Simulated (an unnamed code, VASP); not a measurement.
Ta2N: VASP beside the unnamed code

Contents of INCAR:

```
PREC = Accurate
ENCUT = 520
EDIFF = 1E-6
ISMEAR = 0
SIGMA = 0.1
LREAL = F
LASPH = T
NELM = 120
ALGO = Normal
ISIF = 2
LWAVE = F
LCHARG = F
LDIPOL = T
IDIPOL = 3
DIPOL = 0.5 0.5 0.395
GGA = PE
IVDW = 12
NBANDS = 36
GGA_COMPAT = F
NELMDL = -8
```

KPOINTS

```
Automatic mesh
0
Gamma
  12 12 1
```

File POSCAR:

```
Ta2N
1.0
    3.0708588097      0.0000000000      0.0000000000
   -1.5354294049      2.6594417407      0.0000000000
    0.0000000000      0.0000000000     22.2140388663
Ta N
4 2
Direct
    0.3333333333      0.6666666667      0.3086795460
    0.6666666667      0.3333333333      0.2025745983
    0.6666666667      1.3333333333      0.5880983168
    1.0000000000      1.0000000000      0.4819933690
    0.0000000000      0.0000000000      0.2556270722
    0.3333333333      0.6666666667      0.5350458429
```

Input for the unnamed code:

```yaml
crystal:
  lattice:
    - [3.0708588097, 0.0, 0.0]
    - [-1.5354294049, 2.6594417407, 0.0]
    - [0.0, 0.0, 22.2140388663]
  atoms:
    - { symbol: Ta, position: [0.3333333333, 0.6666666667, 0.308679546] }
    - { symbol: Ta, position: [0.6666666667, 0.3333333333, 0.2025745983] }
    - { symbol: "N", position: [0.0, 0.0, 0.2556270722] }
    - { symbol: Ta, position: [0.6666666667, 1.3333333333, 0.5880983168] }
    - { symbol: Ta, position: [1.0, 1.0, 0.481993369] }
    - { symbol: "N", position: [0.3333333333, 0.6666666667, 0.5350458429] }
basis:
  ecutwfc: 420
kpoints:
  mp_grid: { grid: [12, 12, 1] }
hamiltonian:
  xc: pbe
  pseudopotentials: { kind: paw, paw: { folder: soft_1 } }
  dispersion: d3bj
scf:
  occupations: { method: gaussian, width: 0.1 }
output:
  forces: true
  eigenvalues: true
efield:
  axis: 3
  dipole_correction: true
  ramp_width: 0.04
```

Alike in both runs: task single point; functional PBE; dispersion D3(BJ); k mesh 12 × 12 × 1; occupations gaussian, width 0.1 eV; no spin polarisation.

|  | VASP | unnamed code |
| --- | --- | --- |
| version | VASP 6.6.1 | unnamed code |
| potentials or method | VASP PAW PBE potentials, release 64 (Ta_pv, N) | scalar-relativistic, plane waves, PAW |
| plane-wave cutoff (eV) | 520 | 420 |
| valence electrons in the cell | 54 | 62 |

VASP gave:

| Quantity | Value |
| --- | --- |
| gap on the k mesh at the Fermi level (eV) | none |
| rms of the force components (eV/Å) | 0.444 |

Question: Which values does the unnamed code return?

Answer: gap on the k mesh at the Fermi level (eV): none; rms of the force components (eV/Å): 0.427.

A gap of «none» marks a metal or a gap that the smearing closes. VASP's potentials hold 54 valence electrons a cell and the unnamed code's 62, so a difference there can come from the potentials and not from the codes.

Spin-orbit coupling is off throughout.

Run times:

|  | VASP | unnamed code |
| --- | --- | --- |
| wall time | not given | 11 s |
| run on | 1 core | 1 thread |
| processor | Intel Xeon 8259CL | Arm Neoverse V2 |
| launch command | `mpirun -np 1 vasp_std > vasp.out` | `dft run input.yaml --threads 1 --pin off --max-ram 3072MiB --backend cpu --events-out ev --progress --plain --runs-dir out` |

Each run was timed once on a shared host, so it is rough. A time includes anything else that the run computed. The unnamed code was a development build.
